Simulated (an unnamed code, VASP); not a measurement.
**Two plane-wave programs on In2O3**

The input INCAR:

```
SYSTEM = In2O3
PREC     = Accurate       ! precision mode
ENCUT    = 600            ! plane-wave cutoff, eV
EDIFF    = 1E-6           ! SCF threshold, eV
ISMEAR   = 0              ! smearing method
SIGMA    = 0.05           ! smearing width, eV
LREAL    = .False.        ! projectors in reciprocal space
LASPH    = .True.         ! aspherical terms in the spheres
NELM     = 120            ! most SCF steps
ALGO     = Normal         ! electronic algorithm
ISIF     = 2              ! what is computed and relaxed
LWAVE    = .False.        ! write WAVECAR
LCHARG   = .True.         ! write CHGCAR
GGA      = PE             ! functional
LELF     = .True.         ! ELF
LVHAR    = .True.       
NBANDS   = 55             ! bands
GGA_COMPAT= .False.
```

File KPOINTS:

```
regular mesh
0
Gamma
  6 6 6
  0 0 0
```

File POSCAR:

```
In2O3
1.0
    2.6946500000      1.5557569029      4.9184289519
   -2.6946500000      1.5557569029      4.9184289519
    0.0000000000     -3.1115138057      4.9184289519
In O
4 6
Direct
    0.3572021370      0.3572021370      0.3572021370
    0.1427978630      0.1427978630      0.1427978630
    0.6427978630      0.6427978630      0.6427978630
    0.8572021370      0.8572021370      0.8572021370
    0.5465056545      0.9534943455      0.2500000000
    0.2500000000      0.5465056545      0.9534943455
    0.9534943455      0.2500000000      0.5465056545
    0.4534943455      0.0465056545      0.7500000000
    0.7500000000      0.4534943455      0.0465056545
    0.0465056545      0.7500000000      0.4534943455
```

Input for the unnamed code:

```yaml
crystal:
  lattice:
    - [2.69465, 1.5557569029, 4.9184289519]
    - [-2.69465, 1.5557569029, 4.9184289519]
    - [0.0, -3.1115138057, 4.9184289519]
  atoms:
    - { symbol: In, position: [0.357202137, 0.357202137, 0.357202137] }
    - { symbol: In, position: [0.142797863, 0.142797863, 0.142797863] }
    - { symbol: In, position: [0.642797863, 0.642797863, 0.642797863] }
    - { symbol: In, position: [0.857202137, 0.857202137, 0.857202137] }
    - { symbol: O, position: [0.5465056545, 0.9534943455, 0.25] }
    - { symbol: O, position: [0.25, 0.5465056545, 0.9534943455] }
    - { symbol: O, position: [0.9534943455, 0.25, 0.5465056545] }
    - { symbol: O, position: [0.4534943455, 0.0465056545, 0.75] }
    - { symbol: O, position: [0.75, 0.4534943455, 0.0465056545] }
    - { symbol: O, position: [0.0465056545, 0.75, 0.4534943455] }
basis:
  ecutwfc: 520.0
kpoints:
  mp_grid: { grid: [6, 6, 6] }
hamiltonian:
  xc: pbe
scf:
  occupations: { method: gaussian, width: 0.05 }
output:
  forces: true
  stress: true
  eigenvalues: true
```

Alike in both runs: task single point; functional PBE; k mesh 6 × 6 × 6; occupations gaussian, width 0.05 eV; no spin polarisation.

```csv
,VASP,unnamed code
version,VASP 6.6.1,unnamed code
potentials or method,"VASP PAW PBE potentials, release 64 (In_d, O)","scalar-relativistic, plane waves, PAW"
plane-wave cutoff (eV),600,520
valence electrons in the cell,88,88
```

|  | VASP | unnamed code | unnamed code less VASP |
| --- | --- | --- | --- |
| gap on the k mesh at the Fermi level (eV) | 1.39 | 1.40 | +0.008 |
| least direct gap on the mesh (eV) | 1.39 | 1.40 | +0.008 |
| pressure (GPa) | 13.4 | 13.0 | -0.46 |
| traceless stress, the component that is largest in VASP (GPa) | -5.38 | -5.26 | +0.123 |
| rms of the force components (eV/Å) | 0.088 | 0.081 | -0.0077 |

Atom by atom the forces differ by 0.008 eV/Å (rms over components).

Cost of the runs:

|  | unnamed code | VASP |
| --- | --- | --- |
| wall time | 8 s | not given |
| run on | 2 threads | 1 core |
| processor | Intel Xeon Platinum 8375C (Ice Lake) | virtual AMD Turin |
| launch command | `dft run input.yaml --threads 2 --pin off --max-ram 4096MiB --backend cpu --events-out ev --progress --plain --runs-dir out` | `mpirun -np 1 vasp_std > vasp.out` |

Each run was timed once on a shared host, so it is rough. A run may also have computed things that aren't shown. The unnamed code was a development build.
